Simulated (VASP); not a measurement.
# Hf4Si4HO16 (a cell with a defect) in VASP: single point with LDA

Aim: the single point of Hf4Si4HO16 (a cell with a defect) with LDA.

Everything below comes from runs of VASP 6.6.1. Logs are shortened: lines on timing, memory, paths and dates and some standing lists are left out, and cuts for length are marked.

## 1. The cell of the first run

The cell holds a defect, 25 atoms: a = 6.647 Å, b = 6.647 Å, c = 6.015 Å, α = 90.00°, β = 90.00°, γ = 90.00°.

## 2. Single point, LDA

The input, INCAR:

```
SYSTEM = Hf4Si4HO16
  PREC = Accurate
  ENCUT = 520
  EDIFF = 1E-6
  ISMEAR = -1
  SIGMA = 0.01
  LREAL = .FALSE.
  LASPH = .TRUE.
  NELM = 120
  ALGO = Normal
  ISIF = 2
  LWAVE = .FALSE.
  LCHARG = .FALSE.
  NELECT = 154.0
  NBANDS = 94
  GGA_COMPAT = .FALSE.
```

The input, KPOINTS:

```
Automatic mesh
0
Gamma
  1 1 1
  0.25 0.25 0.25
```

The input, POSCAR:

```
Hf4Si4HO16
1.0
    6.6465279200      0.0000000000      0.0000000000
    0.0000000000      6.6465279200      0.0000000000
    0.0000000000      0.0000000000      6.0147349600
Hf Si O H
4 4 16 1
Direct
   -0.0142050600      0.0032462900     -0.0008002200
    0.5143863500      0.4747216000      0.4992649200
   -0.0019231000      0.5048361200      0.2578696800
    0.4841810500     -0.0090472300      0.7405499200
    0.0008786800      0.5111318600      0.7512077800
    0.4780049800     -0.0119479900      0.2472354300
   -0.0142979000      0.0032783500      0.4991777900
    0.4941713100      0.4948483700     -0.0007582400
   -0.0022168700      0.8249172100      0.3124924200
    0.4926787500      0.3065050600      0.8231965500
    0.1831067200      0.4936962800      0.5705636700
    0.6708332100      0.0017096100      0.0757763600
    0.3044570400     -0.0161657500      0.0535677500
    0.8255496900      0.5678212100      0.5735607600
   -0.0031177800      0.1867369800      0.3160068200
    0.4947871300      0.6784258300      0.8194798500
    0.3105542000      0.4940857500      0.1789285800
    0.8022421800     -0.0078561100      0.6823644400
    0.0052705400      0.6846352500      0.9449050800
    0.4216303900      0.1634163900      0.4249827000
   -0.0128025200      0.3182303400      0.9225659300
    0.4953162300      0.8058213800      0.4278253300
    0.1640887000     -0.0087941600      0.6858736200
    0.6825339900      0.4965475100      0.1752575700
    0.7053418600      0.2839534600      0.4993853700
```

Potentials or basis: VASP PAW LDA potentials, release 64 (Hf_pv, Si, O, H).

Started as:

```
$ cat potpaw_LDA.64/Hf_pv/POTCAR potpaw_LDA.64/Si/POTCAR potpaw_LDA.64/O/POTCAR potpaw_LDA.64/H/POTCAR > POTCAR
$ mpirun -np 1 vasp_std > vasp.out
```

OUTCAR:

```text
SYSTEM = Hf4Si4HO16
   PREC = Accurate
   ENCUT = 520
   EDIFF = 1E-6
   ISMEAR = -1
   LREAL = .FALSE.
   LASPH = .TRUE.
   NELM = 120
   ISIF = 2
   NELECT = 154.0

 ion  position               nearest neighbor table
   1  0.986  0.003  0.999-  12 2.14  21 2.14  19 2.15  13 2.15   9 2.23  23 2.23  15 2.26  18 2.26
                             7 3.01   7 3.01   4 3.66   3 3.66   3 3.68   4 3.68
   2  0.514  0.475  0.499-  25 1.79  14 2.20  20 2.20  22 2.25  11 2.25  10 2.25  24 2.25  16 2.36
                            17 2.36   8 3.01   8 3.01   3 3.53   4 3.53   4 3.73   3 3.73
   3  0.998  0.505  0.258-  17 2.13  15 2.14   9 2.15  24 2.16  19 2.23  11 2.25  14 2.26  21 2.37
                             5 2.97   5 3.05   2 3.53   1 3.66   1 3.68   2 3.73
   4  0.484  0.991  0.741-  16 2.13  18 2.14  23 2.15  10 2.16  13 2.23  22 2.25  20 2.26  12 2.37
                             6 2.97   6 3.05   2 3.53   1 3.66   1 3.68   2 3.73
   5  0.001  0.511  0.751-  14 1.63  11 1.63  19 1.64  21 1.65   3 2.97   3 3.05
   6  0.478  0.988  0.247-  20 1.63  22 1.63  13 1.64  12 1.65   4 2.97   4 3.05
   7  0.986  0.003  0.499-   9 1.63  23 1.63  15 1.65  18 1.65   1 3.01   1 3.01
   8  0.494  0.495  0.999-  17 1.63  16 1.63  24 1.64  10 1.64   2 3.01   2 3.01
   9  0.998  0.825  0.312-   7 1.63   3 2.15   1 2.23
  10  0.493  0.307  0.823-   8 1.64   4 2.16   2 2.25
  11  0.183  0.494  0.571-   5 1.63   2 2.25   3 2.25
  12  0.671  0.002  0.076-   6 1.65   1 2.14   4 2.37
  13  0.304  0.984  0.054-   6 1.64   1 2.15   4 2.23
  14  0.826  0.568  0.574-   5 1.63   2 2.20   3 2.26
[... 8 lines left out ...]
  23  0.164  0.991  0.686-   7 1.63   4 2.15   1 2.23
  24  0.683  0.497  0.175-   8 1.64   3 2.16   2 2.25
  25  0.705  0.284  0.499-   2 1.79

  LATTYP: Found a simple tetragonal cell.
 ALAT       =     6.6465279200
 C/A-ratio  =     0.9049439094

  Lattice vectors:

 A1 = (   6.6465279200,   0.0000000000,   0.0000000000)
 A2 = (   0.0000000000,   6.6465279200,   0.0000000000)
 A3 = (   0.0000000000,   0.0000000000,   6.0147349600)

Analysis of symmetry for initial positions (statically):
=====================================================================
 Subroutine PRICEL returns:
 Original cell was already a primitive cell.

 Routine SETGRP: Setting up the symmetry group for a
 simple tetragonal supercell.

 Subroutine GETGRP returns: Found  1 space group operations
 (whereof  1 operations were pure point group operations)
 out of a pool of 16 trial point group operations.

The static configuration has the point symmetry C_1 .

Analysis of symmetry for dynamics (positions and initial velocities):
=====================================================================
 Subroutine PRICEL returns:
 Original cell was already a primitive cell.

 Routine SETGRP: Setting up the symmetry group for a
 simple tetragonal supercell.

 Subroutine GETGRP returns: Found  1 space group operations
 (whereof  1 operations were pure point group operations)
 out of a pool of 16 trial point group operations.

The dynamic configuration has the point symmetry C_1 .

 Subroutine INISYM returns: Found  1 space group operations
 (whereof  1 operations are pure point group operations),
 and found     1 'primitive' translations

----------------------------------------------------------------------------------------

                                     Primitive cell

  volume of cell :     265.7089

  direct lattice vectors                    reciprocal lattice vectors
     6.646527920  0.000000000  0.000000000     0.150454495  0.000000000  0.000000000
     0.000000000  6.646527920  0.000000000     0.000000000  0.150454495  0.000000000
     0.000000000  0.000000000  6.014734960     0.000000000  0.000000000  0.166258365

  length of vectors
     6.646527920  6.646527920  6.014734960     0.150454495  0.150454495  0.166258365

  position of ions in fractional coordinates (direct lattice)
     0.985794940  0.003246290  0.999199780
     0.514386350  0.474721600  0.499264920
     0.998076900  0.504836120  0.257869680
     0.484181050  0.990952770  0.740549920
     0.000878680  0.511131860  0.751207780
     0.478004980  0.988052010  0.247235430
[... 17 lines left out ...]
     0.682533990  0.496547510  0.175257570
     0.705341860  0.283953460  0.499385370

  ion indices of the primitive-cell ions
   primitive index   ion index
                 1           1
                 2           2
                 3           3
                 4           4
                 5           5
                 6           6
[... 17 lines left out ...]
                24          24
                25          25

----------------------------------------------------------------------------------------

 KPOINTS: Automatic mesh

Automatic generation of k-mesh.
 Grid dimensions read from file:
 generate k-points for:    1    1    1

 Generating k-lattice:

  Cartesian coordinates                     Fractional coordinates (reciprocal lattice)
     0.150454495  0.000000000  0.000000000     1.000000000  0.000000000  0.000000000
     0.000000000  0.150454495  0.000000000     0.000000000  1.000000000  0.000000000
     0.000000000  0.000000000  0.166258365     0.000000000  0.000000000  1.000000000

  Length of vectors
     0.150454495  0.150454495  0.166258365

  Shift w.r.t. Gamma in fractional coordinates (k-lattice)
     0.250000000  0.250000000  0.250000000

 Subroutine IBZKPT returns following result:
 ===========================================

 Found      4 irreducible k-points:

 Following reciprocal coordinates:
            Coordinates               Weight
  0.250000  0.250000  0.250000      2.000000
 -0.250000  0.250000  0.250000      2.000000
 -0.250000 -0.250000  0.250000      2.000000
  0.250000 -0.250000  0.250000      2.000000
   k-points           NKPTS =      4   k-points in BZ     NKDIM =      4   number of bands    NBANDS=     94
   number of dos      NEDOS =    301   number of ions     NIONS =     25
   total plane-waves  NPLWV = 120000
   dimension x,y,z NGX =    50 NGY =   50 NGZ =   48
   dimension x,y,z NGXF=   100 NGYF=  100 NGZF=   96
   ions per type =               4   4  16   1
   NGX,Y,Z   is equivalent  to a cutoff of  12.51, 12.51, 13.27 a.u.
   NGXF,Y,Z  is equivalent  to a cutoff of  25.01, 25.01, 26.53 a.u.
 SYSTEM =  Hf4Si4HO16
   PREC   = accura    normal or accurate (medium, high low for compatibility)
   ISTART =      0    job   : 0-new  1-cont  2-samecut
   ICHARG =      2    charge: 1-file 2-atom 10-const
   ISPIN  =      1    spin polarized calculation?
   LNONCOLLINEAR =      F non collinear calculations
   LSORBIT =      F    spin-orbit coupling
   LASPH  =      T    aspherical Exc in radial PAW
   ENCUT  =  520.0 eV  38.22 Ry    6.18 a.u.  12.36 12.36 11.18*2*pi/ulx,y,z
   NELM   =    120;   NELMIN=  2; NELMDL= -5     # of ELM steps
   EDIFF  = 0.1E-05   stopping-criterion for ELM
   LREAL  =      F    real-space projection
   EDIFFG = 0.1E-04   stopping-criterion for IOM
   NSW    =      0    number of steps for IOM
   IBRION =     -1    ionic relax: 0-MD 1-quasi-New 2-CG
   NFREE  =      0    steps in history (QN), initial steepest desc. (CG)
   ISIF   =      2    stress and relaxation
   ISYM   =      2    0-nonsym 1-usesym 2-fastsym
   POTIM  = 0.5000    time-step for ionic-motion
   TEBEG  =    0.0;   TEEND  =   0.0 temperature during run
   PSTRESS=    0.0 pullay stress
   NELECT =     154.0000    total number of electrons
   NUPDOWN=      -1.0000    fix difference up-down
   EMIN   =  10.00;   EMAX   =-10.00  energy-range for DOS
   EFERMI =   0.00;   METHOD = LEGACY
   ISMEAR =    -1;   SIGMA  =   0.01  broadening in eV -4-tet -1-fermi 0-gaus
   EFERMI_NEDOS =   21; number of points for ismear=-14 and -15
   IALGO  =     38    algorithm
   IMIX   =      4    mixing-type and parameters
     AMIX     =   0.40;   BMIX     =  1.00
     AMIX_MAG =   1.60;   BMIX_MAG =  1.00
  volume/ion in A,a.u.               =      10.63        71.72
  Fermi-wavevector in a.u.,A,eV,Ry     =   1.364938  2.579359 25.348423  1.863057
  Thomas-Fermi vector in A             =   2.491210
   LORBIT       =      0    0 simple, 1 ext, 2 COOP (PROOUT), +10 PAW based schemes
   GGA     = CA    functional components
   LHFCALC =     F    Hartree Fock is set to
   AEXX    =    0.0000 exact exchange contribution
   IVDW    =     0    specifies the selected vdW correction
   LEPSILON=     F    determine dielectric tensor
   LRPA    =     F    only Hartree local field effects (RPA)
 non-spin polarized calculation
  energy-cutoff  :      520.00
  volume of cell :      265.71
 maximum number of plane-waves:      7149
 NGX is ok and might be reduce to    50
   NGX = 25   NGY = 25   NGZ = 23

 number of electron     154.0000035 magnetization

 Free energy of the ion-electron system (eV)
  ---------------------------------------------------
  ext. energy  EPLUGINS =         0.00000000
  ---------------------------------------------------
  free energy    TOTEN  =      -232.27017439 eV

  energy without entropy =     -232.27017439  energy(sigma->0) =     -232.27017439

 E-fermi :   5.5351     XC(G=0): -11.5716

 val. band max:        5.2683852519   @ k =   0.2500   0.2500   0.2500
 cond. band min:       7.9420736149   @ k =  -0.2500  -0.2500   0.2500
 fundamental gap:      2.6736883630
 Fermi energy:         5.5351024554

 k-point     1 :       0.2500    0.2500    0.2500
  band No.  band energies     occupation
      1     -26.5045      2.00000
      2     -26.4911      2.00000
      3     -26.4476      2.00000
      4     -26.4401      2.00000
      5     -26.4372      2.00000
      6     -26.4323      2.00000
[... 81 lines left out ...]
     88       9.7693      0.00000
     89       9.8205      0.00000

 k-point     2 :      -0.2500    0.2500    0.2500
  band No.  band energies     occupation
      1     -26.5072      2.00000
      2     -26.4871      2.00000
      3     -26.4470      2.00000
      4     -26.4404      2.00000
      5     -26.4364      2.00000
      6     -26.4339      2.00000
[... 81 lines left out ...]
     88       9.7757      0.00000
     89       9.8522      0.00000

 k-point     3 :      -0.2500   -0.2500    0.2500
  band No.  band energies     occupation
      1     -26.5045      2.00000
      2     -26.4912      2.00000
      3     -26.4469      2.00000
      4     -26.4411      2.00000
      5     -26.4367      2.00000
      6     -26.4327      2.00000
[... 81 lines left out ...]
     88       9.7046      0.00000
     89       9.8980      0.00000

 k-point     4 :       0.2500   -0.2500    0.2500
  band No.  band energies     occupation
      1     -26.5072      2.00000
      2     -26.4871      2.00000
      3     -26.4470      2.00000
      4     -26.4405      2.00000
      5     -26.4363      2.00000
      6     -26.4340      2.00000
[... 81 lines left out ...]
     88       9.7758      0.00000
     89       9.8512      0.00000
 [bands above 89 left out]

------------------------ aborting loop because EDIFF is reached ----------------------------------------

  FORCE on cell =-STRESS in cart. coord.  units (eV):
  Direction    XX          YY          ZZ          XY          YZ          ZX
  --------------------------------------------------------------------------------------
  -------------------------------------------------------------------------------------
  Total       -7.0609183     -7.0285242    -10.3850333      3.5090139      0.7559881      0.7411677
  in kB      -42.5760737    -42.3807431    -62.6198923     21.1587260      4.5584730      4.4691085
  external PRESSURE =     -49.1922364 kB  Pullay stress =       0.0000000 kB

 VOLUME and BASIS-vectors are now :
 -----------------------------------------------------------------------------
  energy-cutoff  :      520.00
  volume of cell :      265.71
      direct lattice vectors                 reciprocal lattice vectors
     6.646527920  0.000000000  0.000000000     0.150454495  0.000000000  0.000000000
     0.000000000  6.646527920  0.000000000     0.000000000  0.150454495  0.000000000
     0.000000000  0.000000000  6.014734960     0.000000000  0.000000000  0.166258365

 POSITION                                       TOTAL-FORCE (eV/Angst)
 -----------------------------------------------------------------------------------
      6.55211      0.02158      6.00992         0.147299     -0.146355     -0.000903
      3.41888      3.15525      3.00295        -0.128894      0.128421      0.000527
      6.63375      3.35541      1.55102         0.017461      0.153894     -0.047423
      3.21812      6.58640      4.45421        -0.151400     -0.020341      0.051343
      0.00584      3.39725      4.51832        -0.011074      0.068210      0.001366
      3.17707      6.56712      1.48706        -0.070983      0.017111     -0.007967
[... 17 lines left out ...]
      4.53648      3.30032      1.05413         0.058607     -0.008702      0.272842
      4.68807      1.88730      3.00367        -0.005991      0.007666     -0.002584
 -----------------------------------------------------------------------------------
    total drift:                                0.001583     -0.000557      0.000257

  FREE ENERGIE OF THE ION-ELECTRON SYSTEM (eV)
  ---------------------------------------------------
  free  energy   TOTEN  =      -232.2701743921 eV

  energy  without entropy=     -232.2701743921  energy(sigma->0) =     -232.27017439
```

It took 2.2 min on 1 thread of Intel Xeon 8481C, shared host; peak memory 0.32 GiB.

Results:

* Free energy: -232.2702 eV
* Largest force: 0.349 eV/Å

Forces in eV/Å, atoms in the order of the input:
```
Hf   0.147 -0.146 -0.001
Hf  -0.129  0.128  0.001
Hf   0.017  0.154 -0.047
Hf  -0.151 -0.020  0.051
Si  -0.011  0.068  0.001
Si  -0.071  0.017 -0.008
Si   0.070 -0.069  0.005
Si   0.010 -0.010 -0.002
O   -0.065 -0.050 -0.206
O    0.003 -0.061 -0.272
O   -0.059 -0.028 -0.220
O    0.062 -0.017 -0.183
O   -0.043  0.039 -0.217
O   -0.007 -0.280 -0.209
O   -0.044  0.053 -0.204
O   -0.001  0.067 -0.180
O   -0.064  0.003  0.181
O   -0.051  0.045  0.201
O   -0.039  0.039  0.217
O    0.275  0.008  0.207
O    0.018 -0.062  0.186
O    0.027  0.058  0.222
O    0.051  0.067  0.204
O    0.059 -0.009  0.273
H   -0.006  0.008 -0.003
```

Levels at points of the mesh, in eV from the Fermi level:
```tsv
k point	band 75	band 76	band 77	band 78	band 79	band 80
(0.25, 0.25, 0.25)	-3.00	-2.86	-0.27	2.46	2.60	2.71
```

Caveat: the cell carries a net charge on a neutralising background, which shifts energy and pressure; the cell is charged against a uniform background, so pressure and absolute levels hang on convention; spin-orbit coupling is left out, which moves the levels of the heavy elements.
